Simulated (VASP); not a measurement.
# Te (Fd-3m) in VASP: further runs, part 2 of 2

VASP 6.6.1. The steps go on from the part before.

### 3 Single point, r2SCAN (43.77 Å³/atom)

This run uses another cell than the first one, of 43.77 Å³/atom.

Input file POSCAR:

```
Te
1.0
    0.0000000000      3.5241071274      3.5241071274
    3.5241071274      0.0000000000      3.5241071274
    3.5241071274      3.5241071274      0.0000000000
Te
2
Direct
    0.1250000000      0.1250000000      0.1250000000
    0.8750000000      0.8750000000      0.8750000000
```

Input file INCAR.step1:

```
SYSTEM = Te
PREC = Accurate
ENCUT = 520
ISMEAR = -1
SIGMA = 0.1
LREAL = .False.
LASPH = .True.
NELM = 80
NBANDS = 13
GGA = PE
ALGO = Normal
EDIFF = 1E-4
LWAVE = .True.
LCHARG = .False.
```

Input file INCAR.step2:

```
SYSTEM = Te
PREC = Accurate
ENCUT = 520
EDIFF = 1E-6
ISMEAR = -1
SIGMA = 0.1
LREAL = .False.
LASPH = .True.
NELM = 80
ALGO = Normal
ISIF = 2
LWAVE = .False.
LCHARG = .False.
METAGGA = R2SCAN
LMIXTAU = .True.
NBANDS = 13
ISTART = 1
```

Input file KPOINTS:

```
regular mesh
0
Gamma
  9 9 9
  0 0 0
```

Potentials or basis: VASP PAW PBE potentials, release 64 (Te).

Launch:

```sh
> cat potpaw_PBE.64/Te/POTCAR > POTCAR
> cp INCAR.step1 INCAR
> mpirun -np 1 vasp_std > vasp.out
> cp INCAR.step2 INCAR
> mpirun -np 1 vasp_std > vasp.out
```

OUTCAR:

```text
SYSTEM = Te
   PREC = Accurate
   ENCUT = 520
   EDIFF = 1E-6
   ISMEAR = -1
   LREAL = .False.
   LASPH = .True.
   NELM = 80
   ISIF = 2
   METAGGA = R2SCAN
   ISTART = 1

 ion  position               nearest neighbor table
   1  0.125  0.125  0.125-   2 3.05   2 3.05   2 3.05   2 3.05
   2  0.875  0.875  0.875-   1 3.05   1 3.05   1 3.05   1 3.05

  LATTYP: Found a face centered cubic cell.
 ALAT       =     7.0482142548

  Lattice vectors:

 A1 = (   0.0000000000,   3.5241071274,   3.5241071274)
 A2 = (   3.5241071274,   0.0000000000,   3.5241071274)
 A3 = (   3.5241071274,   3.5241071274,   0.0000000000)

Analysis of symmetry for initial positions (statically):
=====================================================================
 Subroutine PRICEL returns:
 Original cell was already a primitive cell.

 Routine SETGRP: Setting up the symmetry group for a
 face centered cubic supercell.

 Subroutine GETGRP returns: Found 48 space group operations
 (whereof 12 operations were pure point group operations)
 out of a pool of 48 trial point group operations.

The static configuration has the point symmetry D_3d.
 The point group associated with its full space group is O_h .

Analysis of symmetry for dynamics (positions and initial velocities):
=====================================================================
 Subroutine PRICEL returns:
 Original cell was already a primitive cell.

 Routine SETGRP: Setting up the symmetry group for a
 face centered cubic supercell.

 Subroutine GETGRP returns: Found 48 space group operations
 (whereof 12 operations were pure point group operations)
 out of a pool of 48 trial point group operations.

The dynamic configuration has the point symmetry D_3d.
 The point group associated with its full space group is O_h .

 Subroutine INISYM returns: Found 48 space group operations
 (whereof 12 operations are pure point group operations),
 and found     1 'primitive' translations

----------------------------------------------------------------------------------------

                                     Primitive cell

  volume of cell :      87.5341

  direct lattice vectors                    reciprocal lattice vectors
     0.000000000  3.524107127  3.524107127    -0.141879909  0.141879909  0.141879909
     3.524107127  0.000000000  3.524107127     0.141879909 -0.141879909  0.141879909
     3.524107127  3.524107127  0.000000000     0.141879909  0.141879909 -0.141879909

  length of vectors
     4.983840095  4.983840095  4.983840095     0.245743212  0.245743212  0.245743212

  position of ions in fractional coordinates (direct lattice)
     0.125000000  0.125000000  0.125000000
     0.875000000  0.875000000  0.875000000

  ion indices of the primitive-cell ions
   primitive index   ion index
                 1           1
                 2           2

----------------------------------------------------------------------------------------

 KPOINTS: regular mesh

Automatic generation of k-mesh.
 Grid dimensions read from file:
 generate k-points for:    9    9    9

[... 24 lines left out ...]
  0.444444  0.000000  0.000000      8.000000
  0.111111  0.111111  0.000000      6.000000
[... 16 lines left out ...]
 -0.333333  0.333333  0.000000     12.000000
  0.444444  0.444444  0.000000      6.000000
 [... further k-points ...]
   k-points           NKPTS =     35   k-points in BZ     NKDIM =     35   number of bands    NBANDS=     13
   number of dos      NEDOS =    301   number of ions     NIONS =      2
   total plane-waves  NPLWV =  64000
   dimension x,y,z NGX =    40 NGY =   40 NGZ =   40
   dimension x,y,z NGXF=    80 NGYF=   80 NGZF=   80
   ions per type =               2
   NGX,Y,Z   is equivalent  to a cutoff of  13.34, 13.34, 13.34 a.u.
   NGXF,Y,Z  is equivalent  to a cutoff of  26.69, 26.69, 26.69 a.u.
 SYSTEM =  Te
   PREC   = accura    normal or accurate (medium, high low for compatibility)
   ISTART =      1    job   : 0-new  1-cont  2-samecut
   ICHARG =      0    charge: 1-file 2-atom 10-const
   ISPIN  =      1    spin polarized calculation?
   LNONCOLLINEAR =      F non collinear calculations
   LSORBIT =      F    spin-orbit coupling
   LASPH  =      T    aspherical Exc in radial PAW
   ENCUT  =  520.0 eV  38.22 Ry    6.18 a.u.   9.27  9.27  9.27*2*pi/ulx,y,z
   NELM   =     80;   NELMIN=  2; NELMDL=  0     # of ELM steps
   EDIFF  = 0.1E-05   stopping-criterion for ELM
   LREAL  =      F    real-space projection
   EDIFFG = 0.1E-04   stopping-criterion for IOM
   NSW    =      0    number of steps for IOM
   IBRION =     -1    ionic relax: 0-MD 1-quasi-New 2-CG
   NFREE  =      0    steps in history (QN), initial steepest desc. (CG)
   ISIF   =      2    stress and relaxation
   ISYM   =      2    0-nonsym 1-usesym 2-fastsym
   POTIM  = 0.5000    time-step for ionic-motion
   TEBEG  =    0.0;   TEEND  =   0.0 temperature during run
   PSTRESS=    0.0 pullay stress
   NELECT =      12.0000    total number of electrons
   NUPDOWN=      -1.0000    fix difference up-down
   EMIN   =  10.00;   EMAX   =-10.00  energy-range for DOS
   EFERMI =   0.00;   METHOD = LEGACY
   ISMEAR =    -1;   SIGMA  =   0.10  broadening in eV -4-tet -1-fermi 0-gaus
   EFERMI_NEDOS =   21; number of points for ismear=-14 and -15
   IALGO  =     38    algorithm
   IMIX   =      4    mixing-type and parameters
     AMIX     =   0.40;   BMIX     =  1.00
     AMIX_MAG =   1.60;   BMIX_MAG =  1.00
  volume/ion in A,a.u.               =      43.77       295.35
  Fermi-wavevector in a.u.,A,eV,Ry     =   0.844130  1.595175  9.694912  0.712556
  Thomas-Fermi vector in A             =   1.959109
   LORBIT       =      0    0 simple, 1 ext, 2 COOP (PROOUT), +10 PAW based schemes
   METAGGA = R2SCAN    functional components
   LHFCALC =     F    Hartree Fock is set to
   AEXX    =    0.0000 exact exchange contribution
   IVDW    =     0    specifies the selected vdW correction
   LEPSILON=     F    determine dielectric tensor
   LRPA    =     F    only Hartree local field effects (RPA)
 non-spin polarized calculation
  energy-cutoff  :      520.00
  volume of cell :       87.53
 maximum number of plane-waves:      2397
 NGX is ok and might be reduce to    40

 number of electron      11.9999999 magnetization

 Free energy of the ion-electron system (eV)
  ---------------------------------------------------
  ext. energy  EPLUGINS =         0.00000000
  ---------------------------------------------------
  free energy    TOTEN  =       -49.78046969 eV

  energy without entropy =      -49.71437765  energy(sigma->0) =      -49.74742367

 E-fermi :   3.6621     XC(G=0):  -8.2234

 val. band max:        3.6541660564   @ k =  -0.2222   0.2222   0.0000
 cond. band min:       3.7012784580   @ k =   0.3333   0.0000   0.0000
 fundamental gap:      0.0471124016
 Fermi energy:         3.6621046663

 k-point     1 :       0.0000    0.0000    0.0000
  band No.  band energies     occupation
      1     -10.1796      2.00000
      2      -5.0759      2.00000
      3       0.3096      2.00000
      4       0.3096      2.00000
      5       0.3096      2.00000
      6       2.8621      1.99933
      7       2.8621      1.99933
      8       2.8621      1.99933
      9       7.5849      0.00000
     10       9.9401      0.00000
     11       9.9401      0.00000
     12      11.4774      0.00000
     13      11.4774      0.00000
[... 354 lines left out ...]
  band No.  band energies     occupation
      1      -8.6319      2.00000
      2      -7.8435      2.00000
      3      -1.0235      2.00000
      4      -1.0235      2.00000
      5       1.8991      2.00000
      6       1.9679      2.00000
      7       5.7373      0.00000
      8       5.7373      0.00000
      9       8.5942      0.00000
     10       9.6356      0.00000
     11      11.8368      0.00000
     12      11.8368      0.00000
     13      12.1034      0.00000

 [... further k-points ...]

------------------------ aborting loop because EDIFF is reached ----------------------------------------

  FORCE on cell =-STRESS in cart. coord.  units (eV):
  Direction    XX          YY          ZZ          XY          YZ          ZX
  --------------------------------------------------------------------------------------
  -------------------------------------------------------------------------------------
  Total        0.7094289      0.7094289      0.7094289     -0.0000000      0.0000000     -0.0000000
  in kB       12.9850069     12.9850069     12.9850069     -0.0000000      0.0000000     -0.0000000
  external PRESSURE =      12.9850069 kB  Pullay stress =       0.0000000 kB

 VOLUME and BASIS-vectors are now :
 -----------------------------------------------------------------------------
  energy-cutoff  :      520.00
  volume of cell :       87.53
      direct lattice vectors                 reciprocal lattice vectors
     0.000000000  3.524107127  3.524107127    -0.141879909  0.141879909  0.141879909
     3.524107127  0.000000000  3.524107127     0.141879909 -0.141879909  0.141879909
     3.524107127  3.524107127  0.000000000     0.141879909  0.141879909 -0.141879909

 POSITION                                       TOTAL-FORCE (eV/Angst)
 -----------------------------------------------------------------------------------
      0.88103      0.88103      0.88103         0.000000      0.000000      0.000000
      6.16719      6.16719      6.16719        -0.000000     -0.000000     -0.000000
 -----------------------------------------------------------------------------------
    total drift:                                0.000000      0.000000     -0.000000

  FREE ENERGIE OF THE ION-ELECTRON SYSTEM (eV)
  ---------------------------------------------------
  free  energy   TOTEN  =       -49.7804696933 eV

  energy  without entropy=      -49.7143776457  energy(sigma->0) =      -49.74742367
```

OUTCAR.step1:

```text
SYSTEM = Te
   PREC = Accurate
   ENCUT = 520
   ISMEAR = -1
   LREAL = .False.
   LASPH = .True.
[... 607 lines left out ...]
      0.88103      0.88103      0.88103        -0.000000      0.000000     -0.000000
      6.16719      6.16719      6.16719         0.000000     -0.000000      0.000000
 -----------------------------------------------------------------------------------
    total drift:                                0.000000      0.000000     -0.000000

  FREE ENERGIE OF THE ION-ELECTRON SYSTEM (eV)
  ---------------------------------------------------
  free  energy   TOTEN  =        -5.4542285033 eV

  energy  without entropy=       -5.3871391976  energy(sigma->0) =       -5.42068385
```

Run time: 3.1 min. Hardware: 1 thread of AMD EPYC (Zen 3), shared host; peak memory 0.23 GiB.

What came out:

```yaml
Free_energy: -49.7805 eV
Pressure: 1.3 GPa
Band_gap_on_the_k_mesh: zero (bands 6 and 7 overlap by 1.02 eV)
```

Caveat: the PAW data sets were made with another functional, which shifts forces and pressure a little; spin-orbit coupling is left out, which moves the levels of the heavy elements.

The gap in the log of VASP goes by the Fermi energy; the results here count the filled bands.